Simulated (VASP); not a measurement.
A run of VASP 6.6.1 is set up as follows.

The input INCAR:

```
SYSTEM = Hf3WSe2
PREC = Accurate
ENCUT = 400
EDIFF = 1E-6
ISMEAR = 1
SIGMA = 0.1
LREAL = .False.
LASPH = .True.
NELM = 120
ALGO = Normal
ISIF = 2
LWAVE = .False.
LCHARG = .False.
LDIPOL = .True.
IDIPOL = 3
DIPOL = 0.5 0.5 0.507
GGA = PS
IVDW = 13
NBANDS = 37
GGA_COMPAT = .False.
NELMDL = -8
```

KPOINTS

```
regular mesh
0
Gamma
  8 8 1
  0 0 0
```

POSCAR

```
Hf3WSe2
1.0
    3.2499135292      0.0000000000      0.0000000000
   -1.6249567646      2.8145076764      0.0000000000
    0.0000000000      0.0000000000     25.2352403945
Hf Se W
3 2 1
Direct
    0.6666666667      0.3333333333      0.2773898679
    0.3333333333      0.6666666667      0.3701417498
    0.6666666667      0.3333333333      0.4660466749
    0.6666666667      0.3333333333      0.5750588253
    0.6666666667      0.3333333333      0.7091533737
    0.0000000000      1.0000000000      0.6428227298
```

Potentials or basis: VASP PAW PBE potentials, release 64 (Hf_pv, Se, W_sv).

Run with:

```bash
$ cat potpaw_PBE.64/Hf_pv/POTCAR potpaw_PBE.64/Se/POTCAR potpaw_PBE.64/W_sv/POTCAR > POTCAR
$ mpirun -np 1 vasp_std > vasp.out
```

Predict the dispersion energy per atom.

-0.168 eV.

What does it give for the band gap on the k mesh?

Zero (bands 28 and 29 overlap by 1.29 eV).

What does it give for the largest force?

0.067 eV/Å.

Forces in eV/Å, atoms in the order of the input:
```
Hf   0.000  0.000  0.042
Hf   0.000  0.000 -0.057
Hf   0.000  0.000  0.020
Se   0.000  0.000 -0.050
Se   0.000  0.000  0.067
W    0.000  0.000 -0.022
```

Caveat: the PAW data sets were made with another functional, which shifts forces and pressure a little; spin-orbit coupling is left out, which moves the levels of the heavy elements.

Time and hardware: the PBEsol+D4 single point behind this (6 atoms in its input) took 6.4 min on one MPI rank of Intel Xeon (Emerald Rapids). The host was shared with other jobs, which can slow a run.
